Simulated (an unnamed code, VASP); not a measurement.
**Sr in VASP and in the unnamed code**

INCAR

```
ALGO = Fast
EDIFF = 1E-7
ENCUT = 520
GGA = PS
ISIF = 2
ISMEAR = 0
LASPH = True
LCHARG = False
LREAL = False
LWAVE = False
NBANDS = 17
NELM = 80
PREC = Accurate
SIGMA = 0.15
```

KPOINTS

```
k-points
0
Gamma
  12 12 8
```

File POSCAR:

```
Sr
1.0
    3.8310800840      0.0000000000      0.0000000000
   -1.9155400420      4.1169792490      0.0000000000
    0.0000000000      0.0000000000      6.5572994169
Sr
2
Direct
    0.3333333333      0.6666666667      0.2500000000
    0.6666666667      0.3333333333      0.7500000000
```

Input for the unnamed code:

```yaml
crystal:
  lattice:
    - [3.831080084, 0.0, 0.0]
    - [-1.915540042, 4.116979249, 0.0]
    - [0.0, 0.0, 6.5572994169]
  atoms:
    - { symbol: Sr, position: [0.3333333333, 0.6666666667, 0.25] }
    - { symbol: Sr, position: [0.6666666667, 0.3333333333, 0.75] }
basis:
  ecutwfc: 420
kpoints:
  mp_grid: { grid: [12, 12, 8] }
hamiltonian:
  xc: pbesol
  pseudopotentials: { kind: paw }
scf:
  occupations: { method: gaussian, width: 0.15 }
output:
  forces: true
  stress: true
  eigenvalues: true
```

Change from the starting cell: strain +e along x and -e along y -0.1100, strain +e along z and -e/2 along x and y -0.0467.

Alike in both runs: task single point; functional PBEsol; k mesh 12 × 12 × 8; occupations gaussian, width 0.15 eV; no spin polarisation.

|  | VASP | unnamed code |
| --- | --- | --- |
| version | VASP 6.6.1 | unnamed code |
| potentials or method | VASP PAW PBE potentials, release 64 (Sr_sv) | scalar-relativistic, plane waves, PAW |
| plane-wave cutoff (eV) | 520 | 420 |
| valence electrons in the cell | 20 | 20 |

|  | VASP | unnamed code | unnamed code less VASP |
| --- | --- | --- | --- |
| gap on the k mesh at the Fermi level (eV) | none | none | - |
| pressure (GPa) | 0.5 | 0.5 | -0.01 |
| traceless stress, the component that is largest in VASP (GPa) | -2.79 | -2.78 | +0.007 |
| rms of the force components (eV/Å) | 0.144 | 0.143 | -0.0004 |

VASP's potentials were made for PBE, not for PBEsol. Atom by atom the forces differ by 0.000 eV/Å (rms over components). A gap of «none» marks a metal or a gap that the smearing closes.

Cost of the runs:

|  | VASP | unnamed code |
| --- | --- | --- |
| wall time | not given | 26 s |
| run on | 1 core | 1 thread |
| processor | Intel Xeon Platinum 8259CL (Skylake/Cascade Lake) | Arm Neoverse N1 |
| launch command | `mpirun -np 1 vasp_std > vasp.out` | `dft run input.yaml --threads 1 --pin off --max-ram 2048MiB --backend cpu --events-out ev --progress --plain --runs-dir out` |

Each run was timed once on a shared host, so it is rough. A time includes anything else that the run computed. The unnamed code was a development build. These times show the scale of the cost.
